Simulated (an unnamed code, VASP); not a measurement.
One calculation of FeIBr, two programs

```
CELL_PARAMETERS angstrom
3.64828 0.00000 0.00000
-1.82414 3.15950 0.00000
0.00000 0.00000 30.50512
ATOMIC_POSITIONS crystal
Fe 0.33333 0.66667 0.29067
Br 0.66667 0.33333 0.34869
I 0.66667 0.33333 0.24574
```

Alike in both runs: task single point; functional r2SCAN; k mesh 12 × 12 × 1; no spin polarisation.

```csv
,VASP,unnamed code
version,VASP 6.6.1,unnamed code
potentials or method,"VASP PAW PBE potentials, release 64 (Fe, Br, I)","plane waves, PAW"
plane-wave cutoff (eV),520,500
occupations,"gaussian, width 0.01 eV",fixed
valence electrons in the cell,22,40
```

|  | VASP | unnamed code | unnamed code less VASP |
| --- | --- | --- | --- |
| gap on the k mesh at the Fermi level (eV) | 0.64 | 0.66 | +0.017 |
| rms of the force components (eV/Å) | 0.013 | 0.001 | -0.0127 |

VASP's potentials were made for PBE, not for r2SCAN. Atom by atom the forces differ by 0.013 eV/Å (rms over components). VASP's potentials hold 22 valence electrons a cell and the unnamed code's 40, so a difference there can come from the potentials and not from the codes.

Neither program's run includes spin-orbit coupling.

Run times:

- unnamed code: 23 s of wall time on 2 threads of an Arm Neoverse V2, started by `dft run input.yaml --threads 2 --pin off --max-ram 2764MiB --backend cpu --events-out ev --progress --plain --runs-dir out`.

Each run was timed once on a shared host, so it is rough. A run may also have computed things that aren't shown. The unnamed code was a development build.
